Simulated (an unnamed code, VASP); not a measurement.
Given: the input of a run of VASP 6.6.1 on LiBr.

INCAR

```
ALGO = Normal
EDIFF = 1E-6
ENCUT = 750
GGA = PS
GGA_COMPAT = False
ISIF = 2
ISMEAR = -1
LASPH = True
LCHARG = False
LREAL = False
LWAVE = False
NBANDS = 12
NELM = 120
PREC = Accurate
SIGMA = 0.05
```

KPOINTS

```
k-points
0
Gamma
  8 8 8
```

POSCAR

```
LiBr
1.0
    0.0000000000      2.8045980100      2.8045980100
    2.8045980100      0.0000000000      2.8045980100
    2.8045980100      2.8045980100      0.0000000000
Br Li
1 1
Direct
    0.5000000000      0.5000000000      0.5000000000
    0.0000000000      0.0000000000      0.0000000000
```

Potentials or basis: VASP PAW PBE potentials, release 64 (Br, Li_sv).

Launch:

```console
$ cat potpaw_PBE.64/Br/POTCAR potpaw_PBE.64/Li_sv/POTCAR > POTCAR
$ mpirun -np 1 vasp_std > vasp.out
```

Question: Translate it to the unnamed code. Potentials there: all-electron LAPW, scalar-relativistic.

Answer: As run (the cutoff follows the program's own potentials):

File input.yaml:

```yaml
crystal:
  lattice:
    - [0.0, 2.80459801, 2.80459801]
    - [2.80459801, 0.0, 2.80459801]
    - [2.80459801, 2.80459801, 0.0]
  atoms:
    - { symbol: Br, position: [0.5, 0.5, 0.5] }
    - { symbol: Li, position: [0.0, 0.0, 0.0] }
kpoints:
  mp_grid: { grid: [8, 8, 8] }
scf:
  occupations: { method: fermi_dirac, width: 0.05 }
hamiltonian:
  xc: pbesol
  pseudopotentials: { kind: all_electron, lapw: { basis_error: 0.0005 } }
output:
  forces: true
  stress: true
  eigenvalues: true
```

Potentials or basis: all-electron LAPW, scalar-relativistic.

Launch:

```sh
$ dft run input.yaml --threads 1 --pin off --max-ram 3072MiB --backend cpu --events-out ev --progress --plain --runs-dir out
```

Both were run:

|  | VASP | unnamed code | unnamed code less VASP |
| --- | --- | --- | --- |
| gap on the k mesh at the Fermi level (eV) | 4.53 | 4.53 | -0.003 |
| least direct gap on the mesh (eV) | 4.53 | 4.53 | -0.003 |
| pressure (GPa) | -2.5 | -2.5 | +0.01 |

VASP's potentials were made for PBE, not for PBEsol. The unnamed code ran all-electron here, and VASP with PAW potentials.

Cost of the runs:

|  | VASP | unnamed code |
| --- | --- | --- |
| wall time | not given | 3.3 s |
| run on | 1 core | 1 thread |
| processor | Intel Xeon Platinum 8559C (Emerald Rapids) | Arm Neoverse V2 |
| launch command | `mpirun -np 1 vasp_std > vasp.out` | `dft run input.yaml --threads 1 --pin off --max-ram 3072MiB --backend cpu --events-out ev --progress --plain --runs-dir out` |

Each time is that of a single run on a host shared with other jobs, which can slow it. A time includes anything else that the run computed. The unnamed code was a development build. These times show the scale of the cost.
